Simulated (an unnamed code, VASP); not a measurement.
MgSe in VASP and in the unnamed code

```
CELL_PARAMETERS angstrom
4.34811 0.00000 0.00000
-2.17406 3.76557 0.00000
0.00000 0.00000 6.81672
ATOMIC_POSITIONS crystal
Mg 0.66667 0.33333 0.49831
Mg 0.33333 0.66667 0.99831
Se 0.66667 0.33333 0.87669
Se 0.33333 0.66667 0.37669
```

Change from the starting cell: equal xx and yy strain of +3 %, crystal datasets.

Alike in both runs: task electric field gradients; functional PBEsol; k mesh 7 × 7 × 4; occupations fermi-dirac, width 0.01 eV; no spin polarisation.

|  | VASP | unnamed code |
| --- | --- | --- |
| version | VASP 6.6.1 | unnamed code |
| potentials or method | VASP PAW PBE potentials, release 64 (Mg, Se), cutoff 520 eV | all-electron PAW with datasets made for the crystal, scalar-relativistic |

The unnamed code gave:

```
gap on the k mesh at the Fermi level (eV)                     : 2.24
pressure (GPa)                                                : -2.7
traceless stress, the component that is largest in VASP (GPa) : 1.33
rms of the force components (eV/Å)                            : 0.098
size of Vzz on the site where it differs most (V/Å²)          : 13.3
```

Q: Which values does VASP return?

A: gap on the k mesh at the Fermi level (eV): 2.23; pressure (GPa): -2.7; traceless stress, the component that is largest in VASP (GPa): 1.35; rms of the force components (eV/Å): 0.099; size of Vzz on the site where it differs most (V/Å²): 13.6.

VASP's potentials were made for PBE, not for PBEsol. Atom by atom the forces differ by 0.001 eV/Å (rms over components). The unnamed code ran all-electron here, and VASP with PAW potentials.

Cost of the runs:

|  | VASP | unnamed code |
| --- | --- | --- |
| wall time | not given | 7.7 s |
| run on | 1 core | 1 thread |
| processor | Intel Xeon 6975P-C | Arm Neoverse V2 |
| launch command | `mpirun -np 1 vasp_std > vasp.out` | `dft run input.yaml --threads 1 --pin off --max-ram 6144MiB --backend cpu --events-out ev --progress --plain --runs-dir out` |

Each time is that of a single run on a shared host, so it is rough. A time includes anything else that the run computed. The unnamed code was a development build. These times show the scale of the cost.
